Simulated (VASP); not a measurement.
# Lu (Fd-3m) in VASP: notebook

The runs below take Lu through single point, with PBE.

Program: VASP 6.6.1. These are calculated values, not measurements. Logs are shortened: lines on timing, memory, paths and dates and some standing lists are left out, and cuts for length are marked.

### Step 1. The cell of the first run

It takes space group Fd-3m (No. 227, cubic). The conventional cell has a = 7.261 Å, b = 7.261 Å, c = 7.261 Å, α = 90.00°, β = 90.00°, γ = 90.00°. Within 4.1 Å of Lu (site symmetry -43m) lie 4 Lu at 3.14 Å.

This isn't the form of Lu at room conditions, which is hcp.

### Step 2. Single point, PBE (47.86 Å³/atom)

Input file INCAR:

```
SYSTEM = Lu
PREC = Accurate
ENCUT = 520
EDIFF = 1E-6
ISMEAR = -1
SIGMA = 0.03
LREAL = .False.
LASPH = .True.
NELM = 100
ALGO = Normal
ISIF = 2
LWAVE = .False.
LCHARG = .False.
GGA = PE
NBANDS = 32
```

Input file KPOINTS:

```
Automatic mesh
0
Gamma
  11 11 11
  0 0 0
```

Input file POSCAR:

```
Lu
1.0
    0.0000000000      3.6306749650      3.6306749650
    3.6306749650      0.0000000000      3.6306749650
    3.6306749650      3.6306749650      0.0000000000
Lu
2
Direct
    0.0000000000      0.0000000000      0.0000000000
    0.2500000000      0.2500000000      0.2500000000
```

Potentials or basis: VASP PAW PBE potentials, release 64 (Lu).

Started as:

```sh
$ cat potpaw_PBE.64/Lu/POTCAR > POTCAR
$ mpirun -np 1 vasp_std > vasp.out
```

OUTCAR:

```text
SYSTEM = Lu
   PREC = Accurate
   ENCUT = 520
   EDIFF = 1E-6
   ISMEAR = -1
   LREAL = .False.
   LASPH = .True.
   NELM = 100
   ISIF = 2
   GGA = PE

 ion  position               nearest neighbor table
   1  0.000  0.000  0.000-   2 3.14   2 3.14   2 3.14   2 3.14
   2  0.250  0.250  0.250-   1 3.14   1 3.14   1 3.14   1 3.14

  LATTYP: Found a face centered cubic cell.
 ALAT       =     7.2613499300

  Lattice vectors:

 A1 = (   0.0000000000,   3.6306749650,   3.6306749650)
 A2 = (   3.6306749650,   0.0000000000,   3.6306749650)
 A3 = (   3.6306749650,   3.6306749650,   0.0000000000)

Analysis of symmetry for initial positions (statically):
=====================================================================
 Subroutine PRICEL returns:
 Original cell was already a primitive cell.

 Routine SETGRP: Setting up the symmetry group for a
 face centered cubic supercell.

 Subroutine GETGRP returns: Found 48 space group operations
 (whereof 24 operations were pure point group operations)
 out of a pool of 48 trial point group operations.

The static configuration has the point symmetry T_d .
 The point group associated with its full space group is O_h .

Analysis of symmetry for dynamics (positions and initial velocities):
=====================================================================
 Subroutine PRICEL returns:
 Original cell was already a primitive cell.

 Routine SETGRP: Setting up the symmetry group for a
 face centered cubic supercell.

 Subroutine GETGRP returns: Found 48 space group operations
 (whereof 24 operations were pure point group operations)
 out of a pool of 48 trial point group operations.

The dynamic configuration has the point symmetry T_d .
 The point group associated with its full space group is O_h .

 Subroutine INISYM returns: Found 48 space group operations
 (whereof 24 operations are pure point group operations),
 and found     1 'primitive' translations

----------------------------------------------------------------------------------------

                                     Primitive cell

  volume of cell :      95.7177

  direct lattice vectors                    reciprocal lattice vectors
     0.000000000  3.630674965  3.630674965    -0.137715440  0.137715440  0.137715440
     3.630674965  0.000000000  3.630674965     0.137715440 -0.137715440  0.137715440
     3.630674965  3.630674965  0.000000000     0.137715440  0.137715440 -0.137715440
[... 74 lines left out ...]
 SYSTEM =  Lu
   PREC   = accura    normal or accurate (medium, high low for compatibility)
   ISTART =      0    job   : 0-new  1-cont  2-samecut
   ICHARG =      2    charge: 1-file 2-atom 10-const
   ISPIN  =      1    spin polarized calculation?
   LNONCOLLINEAR =      F non collinear calculations
   LSORBIT =      F    spin-orbit coupling
   LASPH  =      T    aspherical Exc in radial PAW
   ENCUT  =  520.0 eV  38.22 Ry    6.18 a.u.   9.55  9.55  9.55*2*pi/ulx,y,z
   NELM   =    100;   NELMIN=  2; NELMDL= -5     # of ELM steps
   EDIFF  = 0.1E-05   stopping-criterion for ELM
   LREAL  =      F    real-space projection
   EDIFFG = 0.1E-04   stopping-criterion for IOM
   NSW    =      0    number of steps for IOM
   IBRION =     -1    ionic relax: 0-MD 1-quasi-New 2-CG
   NFREE  =      0    steps in history (QN), initial steepest desc. (CG)
   ISIF   =      2    stress and relaxation
   ISYM   =      2    0-nonsym 1-usesym 2-fastsym
   POTIM  = 0.5000    time-step for ionic-motion
   TEBEG  =    0.0;   TEEND  =   0.0 temperature during run
   PSTRESS=    0.0 pullay stress
   NELECT =      50.0000    total number of electrons
   NUPDOWN=      -1.0000    fix difference up-down
   EMIN   =  10.00;   EMAX   =-10.00  energy-range for DOS
   EFERMI =   0.00;   METHOD = LEGACY
   ISMEAR =    -1;   SIGMA  =   0.03  broadening in eV -4-tet -1-fermi 0-gaus
   EFERMI_NEDOS =   21; number of points for ismear=-14 and -15
   IALGO  =     38    algorithm
   IMIX   =      4    mixing-type and parameters
     AMIX     =   0.40;   BMIX     =  1.00
     AMIX_MAG =   1.60;   BMIX_MAG =  1.00
  volume/ion in A,a.u.               =      47.86       322.97
  Fermi-wavevector in a.u.,A,eV,Ry     =   1.318462  2.491531 23.651563  1.738341
  Thomas-Fermi vector in A             =   2.448430
   LORBIT       =      0    0 simple, 1 ext, 2 COOP (PROOUT), +10 PAW based schemes
   GGA     = PE    functional components
   LHFCALC =     F    Hartree Fock is set to
   AEXX    =    0.0000 exact exchange contribution
   IVDW    =     0    specifies the selected vdW correction
   LEPSILON=     F    determine dielectric tensor
   LRPA    =     F    only Hartree local field effects (RPA)
 non-spin polarized calculation
  energy-cutoff  :      520.00
  volume of cell :       95.72
 maximum number of plane-waves:      2637
 NGX is ok and might be reduce to    40
   NGX = 19   NGY = 19   NGZ = 19

 number of electron      50.0000016 magnetization

 Free energy of the ion-electron system (eV)
  ---------------------------------------------------
  ext. energy  EPLUGINS =         0.00000000
  ---------------------------------------------------
  free energy    TOTEN  =        -5.04168101 eV

  energy without entropy =       -5.02756057  energy(sigma->0) =       -5.03462079

 E-fermi :   0.1458     XC(G=0):  -8.3170

 val. band max:        0.0909121310   @ k =   0.1818   0.0909   0.0000
 cond. band min:       0.1476071647   @ k =  -0.1818   0.1818   0.0000
 fundamental gap:      0.0566950337
 Fermi energy:         0.1457952456

 k-point     1 :       0.0000    0.0000    0.0000
  band No.  band energies     occupation
      1     -57.0345      2.00000
      2     -56.9685      2.00000
      3     -27.7999      2.00000
      4     -27.7999      2.00000
      5     -27.7999      2.00000
      6     -27.4836      2.00000
[... 829 lines left out ...]
     31       2.2736      0.00000
     32       4.3489      0.00000

 [... further k-points ...]
[... 5 lines left out ...]
  --------------------------------------------------------------------------------------
  -------------------------------------------------------------------------------------
  Total        0.4391744      0.4391744      0.4391744      0.0000000      0.0000000      0.0000000
  in kB        7.3511539      7.3511539      7.3511539      0.0000000      0.0000000      0.0000000
  external PRESSURE =       7.3511539 kB  Pullay stress =       0.0000000 kB

 VOLUME and BASIS-vectors are now :
 -----------------------------------------------------------------------------
  energy-cutoff  :      520.00
  volume of cell :       95.72
      direct lattice vectors                 reciprocal lattice vectors
     0.000000000  3.630674965  3.630674965    -0.137715440  0.137715440  0.137715440
     3.630674965  0.000000000  3.630674965     0.137715440 -0.137715440  0.137715440
     3.630674965  3.630674965  0.000000000     0.137715440  0.137715440 -0.137715440

 POSITION                                       TOTAL-FORCE (eV/Angst)
 -----------------------------------------------------------------------------------
      0.00000      0.00000      0.00000         0.000000      0.000000      0.000000
      1.81534      1.81534      1.81534        -0.000000     -0.000000     -0.000000
 -----------------------------------------------------------------------------------
    total drift:                               -0.000000     -0.000000      0.000000

  FREE ENERGIE OF THE ION-ELECTRON SYSTEM (eV)
  ---------------------------------------------------
  free  energy   TOTEN  =        -5.0416810143 eV

  energy  without entropy=       -5.0275605679  energy(sigma->0) =       -5.03462079
```

OSZICAR:

```text
N       E                     dE             d eps       ncg     rms          rms(c)
DAV:   1     0.330650004566E+03    0.33065E+03   -0.19569E+04  4952   0.504E+03
DAV:   2     0.318843941949E+02   -0.29877E+03   -0.28804E+03  4296   0.623E+02
DAV:   3    -0.711030447588E+00   -0.32595E+02   -0.31998E+02  4480   0.135E+02
DAV:   4    -0.501683730732E+01   -0.43058E+01   -0.41765E+01  5856   0.322E+01
DAV:   5    -0.512447847894E+01   -0.10764E+00   -0.10750E+00  5104   0.539E+00    0.275E+00
DAV:   6    -0.505039646608E+01    0.74082E-01   -0.29407E-01  6000   0.491E+00    0.113E+00
DAV:   7    -0.503970311807E+01    0.10693E-01   -0.59704E-02  5848   0.108E+00    0.270E-01
DAV:   8    -0.504085996883E+01   -0.11569E-02   -0.67208E-03  5600   0.676E-01    0.142E-01
DAV:   9    -0.504167158977E+01   -0.81162E-03   -0.14600E-03  4880   0.200E-01    0.172E-02
DAV:  10    -0.504168725703E+01   -0.15667E-04   -0.24996E-04  5304   0.756E-02    0.265E-02
DAV:  11    -0.504168246797E+01    0.47891E-05   -0.79390E-05  4864   0.486E-02    0.201E-02
DAV:  12    -0.504168103179E+01    0.14362E-05   -0.13216E-05  4760   0.289E-02    0.111E-03
DAV:  13    -0.504168101435E+01    0.17440E-07   -0.33610E-07  2704   0.445E-03
   1 F= -.50416810E+01 E0= -.50346208E+01  d E =-.141204E-01
```

It took 88 s on 1 thread of AMD EPYC 9R45 (Zen 5), shared host; peak memory 0.3 GiB.

What came out:

- Free energy: -5.0417 eV
- Pressure: 0.7 GPa
- Band gap on the k mesh: zero (bands 25 and 26 overlap by 1.17 eV)

Caveat: spin-orbit coupling is left out, which moves the levels of the heavy elements.

### Step 3. Single point, PBE (49.12 Å³/atom)

This run uses another cell than the first one, of 49.12 Å³/atom.

Input file INCAR:

```
  ALGO = Normal
  EDIFF = 1E-6
  ENCUT = 520
  GGA = PE
  ISIF = 2
  ISMEAR = -1
  LASPH = True
  LCHARG = False
  LREAL = False
  LWAVE = False
  NBANDS = 32
  NELM = 80
  PREC = Accurate
  SIGMA = 0.03
```

Input file KPOINTS:

```
k-points
0
Gamma
  11 11 11
```

Input file POSCAR:

```
Lu
1.0
    0.0000000000      3.6622476364      3.6622476364
    3.6622476364      0.0000000000      3.6622476364
    3.6622476364      3.6622476364      0.0000000000
Lu
2
Direct
    0.0000000000      0.0000000000      0.0000000000
    0.2500000000      0.2500000000      0.2500000000
```

Potentials or basis: VASP PAW PBE potentials, release 64 (Lu).

Started as:

```sh
$ cat potpaw_PBE.64/Lu/POTCAR > POTCAR
$ mpirun -np 1 vasp_std > vasp.out
```

It took 89 s on 1 thread of AMD EPYC 9R45 (Zen 5), shared host; peak memory 0.3 GiB.

It converged, with:

| Item | Value |
| --- | --- |
| Free energy | -5.0503 eV |
| Pressure | 0.4 GPa |
| Band gap on the k mesh | zero (bands 25 and 26 overlap by 1.12 eV) |

Levels at points of the mesh, in eV from the Fermi level:
| k point | band 20 | band 21 | band 22 | band 23 | band 24 | band 25 | band 26 | band 27 | band 28 | band 29 |
| --- | --- | --- | --- | --- | --- | --- | --- | --- | --- | --- |
| (0.00, 0.00, 0.00) | -5.84 | -5.84 | -5.83 | -4.50 | 0.35 | 0.35 | 0.46 | 0.46 | 0.46 | 1.86 |

Caveat: spin-orbit coupling is left out, which moves the levels of the heavy elements.

### Step 4. Single point, PBE

This run uses another cell than the first one, of 50.38 Å³/atom.

Input file INCAR:

```
SYSTEM = Lu
PREC = Accurate
ENCUT = 520
EDIFF = 1E-7
ISMEAR = -1
SIGMA = 0.03
LREAL = .FALSE.
LASPH = .TRUE.
NELM = 80
ALGO = Normal
ISIF = 2
LWAVE = .FALSE.
LCHARG = .TRUE.
GGA = PE
LELF = .TRUE.
LVHAR = .TRUE.
NBANDS = 32
```

Input file KPOINTS:

```
Automatic mesh
0
G
  11 11 11
  0 0 0
```

Input file POSCAR:

```
Lu
1.0
    0.0000000000      3.6932851132      3.6932851132
    3.6932851132      0.0000000000      3.6932851132
    3.6932851132      3.6932851132      0.0000000000
Lu
2
Direct
    0.0000000000      0.0000000000      0.0000000000
    0.2500000000      0.2500000000      0.2500000000
```

Started as:

```sh
$ cat potpaw_PBE.64/Lu/POTCAR > POTCAR
$ mpirun -np 1 vasp_std > vasp.out
```

Run time: 92 s. Hardware: 1 thread of AMD EPYC 9R45 (Zen 5), shared host; peak memory 0.31 GiB.

It converged, with:

```yaml
Free_energy: -5.0537 eV
Pressure: 0.1 GPa
Band_gap_on_the_k_mesh: zero (bands 25 and 26 overlap by 1.06 eV)
```

Levels at points of the mesh, in eV from the Fermi level:
```tsv
k point	band 20	band 21	band 22	band 23	band 24	band 25	band 26	band 27	band 28	band 29
(0.00, 0.00, 0.00)	-5.88	-5.88	-5.88	-4.47	0.36	0.36	0.43	0.43	0.43	1.81
```

Caveat: spin-orbit coupling is left out, which moves the levels of the heavy elements.

### Step 5. Single point, PBE (51.64 Å³/atom)

This run uses another cell than the first one, of 51.64 Å³/atom.

Input file INCAR:

```
SYSTEM = Lu
PREC = Accurate ; ENCUT = 520
EDIFF = 1E-6 ; ISMEAR = -1
SIGMA = 0.03 ; LREAL = .False.
LASPH = .True. ; NELM = 80
ALGO = Normal ; ISIF = 2
LWAVE = .False. ; LCHARG = .False.
GGA = PE ; NBANDS = 32
```

Input file KPOINTS:

```
Automatic mesh
0
Gamma
  11 11 11
  0 0 0
```

Input file POSCAR:

```
Lu
1.0
    0.0000000000      3.7238095149      3.7238095149
    3.7238095149      0.0000000000      3.7238095149
    3.7238095149      3.7238095149      0.0000000000
Lu
2
Direct
    0.0000000000      0.0000000000      0.0000000000
    0.2500000000      0.2500000000      0.2500000000
```

Started as:

```sh
$ cat potpaw_PBE.64/Lu/POTCAR > POTCAR
$ mpirun -np 1 vasp_std > vasp.out
```

Wall time 89 s (1 thread of AMD EPYC 9R45 (Zen 5), shared host); peak memory 0.31 GiB.

Results (log left out):

| Quantity | Value |
| --- | --- |
| Free energy | -5.0523 eV |
| Pressure | -0.2 GPa |
| Band gap on the k mesh | zero (bands 25 and 26 overlap by 1.01 eV) |

Levels at points of the mesh, in eV from the Fermi level:
```
           k point  band 20  band 21  band 22  band 23  band 24  band 25  band 26  band 27  band 28  band 29
(0.00, 0.00, 0.00)    -5.93    -5.93    -5.92    -4.44     0.37     0.37     0.41     0.41     0.41     1.76
```

Caveat: spin-orbit coupling is left out, which moves the levels of the heavy elements.

### Step 6. Single point, PBE (52.90 Å³/atom)

This run uses another cell than the first one, of 52.90 Å³/atom.

Input file INCAR:

```
PREC     = Accurate       # precision mode
ENCUT    = 520            # plane-wave cutoff, eV
EDIFF    = 1E-7           # SCF threshold, eV
ISMEAR   = -1             # smearing method
SIGMA    = 0.03           # smearing width, eV
LREAL    = False          # projectors in reciprocal space
LASPH    = True           # aspherical terms in the spheres
NELM     = 100            # most SCF steps
ALGO     = Normal         # electronic algorithm
ISIF     = 2              # what is computed and relaxed
LWAVE    = False          # write WAVECAR
LCHARG   = True           # write CHGCAR
GGA      = PE             # functional
LELF     = True           # ELF
LVHAR    = True         
NBANDS   = 32             # bands
```

Input file KPOINTS:

```
regular mesh
0
Gamma
  11 11 11
```

Input file POSCAR:

```
Lu
1.0
    0.0000000000      3.7538415337      3.7538415337
    3.7538415337      0.0000000000      3.7538415337
    3.7538415337      3.7538415337      0.0000000000
Lu
2
Direct
    0.0000000000      0.0000000000      0.0000000000
    0.2500000000      0.2500000000      0.2500000000
```

Potentials or basis: VASP PAW PBE potentials, release 64 (Lu).

Started as:

```sh
$ cat potpaw_PBE.64/Lu/POTCAR > POTCAR
$ mpirun -np 1 vasp_std > vasp.out
```

Wall time 1.7 min (1 thread of AMD EPYC 9R45 (Zen 5), shared host); peak memory 0.31 GiB.

Results (log left out):

```yaml
Free_energy: -5.0464 eV
Pressure: -0.5 GPa
Band_gap_on_the_k_mesh: zero (bands 25 and 26 overlap by 0.96 eV)
```

Levels at points of the mesh, in eV from the Fermi level:
```csv
k point,band 21,band 22,band 23,band 24,band 25,band 26,band 27,band 28
"(0.00, 0.00, 0.00)",-5.97,-5.96,-4.41,0.37,0.37,0.39,0.39,0.39
```

Caveat: spin-orbit coupling is left out, which moves the levels of the heavy elements.

### Step 7. Summary

| cell | gap on the mesh (eV) | pressure (GPa) |
| --- | --- | --- |
| a = 5.135 Å, angles 60.0°, 2 atoms | none | 0.7 |
| a = 5.179 Å, angles 60.0°, 2 atoms | none | 0.4 |
| a = 5.223 Å, angles 60.0°, 2 atoms | none | 0.1 |
| a = 5.266 Å, angles 60.0°, 2 atoms | none | -0.2 |
| a = 5.309 Å, angles 60.0°, 2 atoms | none | -0.5 |

Alike in all rows: task single point; level PBE; potentials or basis VASP PAW PBE potentials, release 64 (Lu); no spin polarisation; k mesh 11 × 11 × 11; cutoff (eV) 520; smearing fermi-dirac 0.03 eV.

Caveats: spin-orbit coupling is left out, which moves the levels of the heavy elements.

Absolute energies hang on the potentials; compare differences alone.

The gap in the log of VASP goes by the Fermi energy; the results here count the filled bands.